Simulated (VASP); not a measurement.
Wanted: the native input for a VASP 6.6.1 run.

```yaml
Task: single point
Functional: PBE
Potentials_or_basis: VASP PAW PBE potentials, release 64 (Mg, O)
Cutoff: 600 eV
k_mesh: 10 × 10 × 10
Occupations: gaussian, width 0.01 eV
Spin: no spin polarisation
Dipole_correction: no
Further_INCAR_settings: ALGO = Normal; EDIFF = 1e-06; NBANDS = 11
```

The structure of MgO lies in POSCAR:

```
MgO
1.0
    0.0000000000      2.1317250299      2.1317250299
    2.1317250299      0.0000000000      2.1317250299
    2.1317250299      2.1317250299      0.0000000000
Mg O
1 1
Direct
    0.0000000000      0.0000000000      0.0000000000
    0.5000000000      0.5000000000      0.5000000000
```

One way to write it, as run:

INCAR

```
SYSTEM = MgO
PREC = Accurate ; ENCUT = 600
EDIFF = 1E-6 ; ISMEAR = 0
SIGMA = 0.01 ; LREAL = .False.
LASPH = .True. ; NELM = 120
ALGO = Normal ; ISIF = 2
LWAVE = .False. ; LCHARG = .False.
GGA = PE ; NBANDS = 11
GGA_COMPAT = .False.
```

KPOINTS

```
Automatic mesh
0
Gamma
  10 10 10
  0 0 0
```

Potentials or basis: VASP PAW PBE potentials, release 64 (Mg, O).

The run is started by

```sh
$ cat potpaw_PBE.64/Mg/POTCAR potpaw_PBE.64/O/POTCAR > POTCAR
$ mpirun -np 1 vasp_std > vasp.out
```

It gave:

The pressure is -2.0 GPa and the band gap on the k mesh is 4.38 eV.

Wall time 10 s on 1 thread of Intel(R) Xeon(R) Platinum 8259CL CPU @ 2.50GHz (Skylake/Cascade Lake), with other jobs on the host, peak memory 0.14 GiB.
